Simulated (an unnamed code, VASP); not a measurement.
## Two plane-wave programs on HfN

```
CELL_PARAMETERS angstrom
0.00000 -2.43353 -2.43353
0.00000 2.43353 -2.43353
4.86707 0.00000 0.00000
ATOMIC_POSITIONS crystal
Hf 0.56164 0.56164 0.50000
Hf 0.93836 0.93836 0.00000
N 0.04750 0.45250 0.25000
N 0.45250 0.04750 0.75000
```

Change from the starting cell: mode 4 (121.3 1/cm) frozen in, largest displacement -0.300 Å.

Alike in both runs: task single point; functional PBEsol; k mesh 18 × 18 × 12; occupations gaussian, width 0.15 eV; no spin polarisation.

|  | VASP | unnamed code |
| --- | --- | --- |
| version | VASP 6.6.1 | unnamed code |
| potentials or method | VASP PAW PBE potentials, release 64 (Hf_pv, N) | scalar-relativistic, plane waves, PAW |
| plane-wave cutoff (eV) | 520 | 420 |
| valence electrons in the cell | 30 | 62 |

|  | VASP | unnamed code | unnamed code less VASP |
| --- | --- | --- | --- |
| gap on the k mesh at the Fermi level (eV) | none | none | - |
| pressure (GPa) | -2.9 | -2.1 | +0.85 |
| traceless stress, the component that is largest in VASP (GPa) | 5.20 | 5.10 | -0.099 |
| rms of the force components (eV/Å) | 1.253 | 1.246 | -0.0073 |

VASP's potentials were made for PBE, not for PBEsol. Atom by atom the forces differ by 0.013 eV/Å (rms over components). A gap of «none» marks a metal or a gap that the smearing closes. VASP's potentials hold 30 valence electrons a cell and the unnamed code's 62, so a difference there can come from the potentials and not from the codes.

Neither program's run includes spin-orbit coupling.

Cost of the runs:

- unnamed code: 77 s of wall time on 2 threads of an Intel Xeon Platinum 8259CL (Skylake/Cascade Lake), started by `dft run input.yaml --threads 2 --pin off --max-ram 5120MiB --backend cpu --events-out ev --progress --plain --runs-dir out`.

Each run was timed once on a host shared with other jobs, which can slow it. A run may also have computed things that aren't shown. The unnamed code was a development build.
